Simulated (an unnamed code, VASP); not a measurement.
One calculation of MgSe, two programs

```
CELL_PARAMETERS angstrom
4.22224 0.00000 0.00000
-2.11112 3.65657 0.00000
0.00000 0.00000 6.81361
ATOMIC_POSITIONS crystal
Mg 0.66667 0.33333 0.49813
Mg 0.33333 0.66667 0.99813
Se 0.66667 0.33333 0.87687
Se 0.33333 0.66667 0.37687
```

Alike in both runs: functional r2SCAN; k mesh 10 × 10 × 6; occupations fermi-dirac, width 0.1 eV; no spin polarisation.

The unnamed code relaxed the structure, and its values are those at the end. VASP's run is a single point on that final structure, the one shown.

|  | VASP | unnamed code |
| --- | --- | --- |
| version | VASP 6.6.1 | unnamed code |
| potentials or method | VASP PAW PBE potentials, release 64 (Mg, Se) | PAW with the unnamed code's default frozen-core files, scalar-relativistic |
| plane-wave cutoff (eV) | 660 | 500 |
| valence electrons in the cell | 16 | 52 |

VASP gave:

* pressure (GPa): -0.2

Which values does the unnamed code return?

Pressure (GPa): 0.0.

VASP's potentials were made for PBE, not for r2SCAN. VASP's potentials hold 16 valence electrons a cell and the unnamed code's 52, so a difference there can come from the potentials and not from the codes.

How long it took:

|  | unnamed code | VASP |
| --- | --- | --- |
| wall time | 139 s | not given |
| run on | 1 thread | 1 core |
| processor | Arm Neoverse V1 | Intel Xeon 8259CL |
| launch command | `dft run input.yaml --threads 1 --pin off --max-ram 3072MiB --backend cpu --events-out ev --progress --plain --runs-dir out` | `mpirun -np 1 vasp_std > vasp.out` |

Each time is that of a single run on a host shared with other jobs, which can slow it. The unnamed code's time covers its whole relaxation, of 4 steps. The unnamed code was a development build. These times show the scale of the cost.
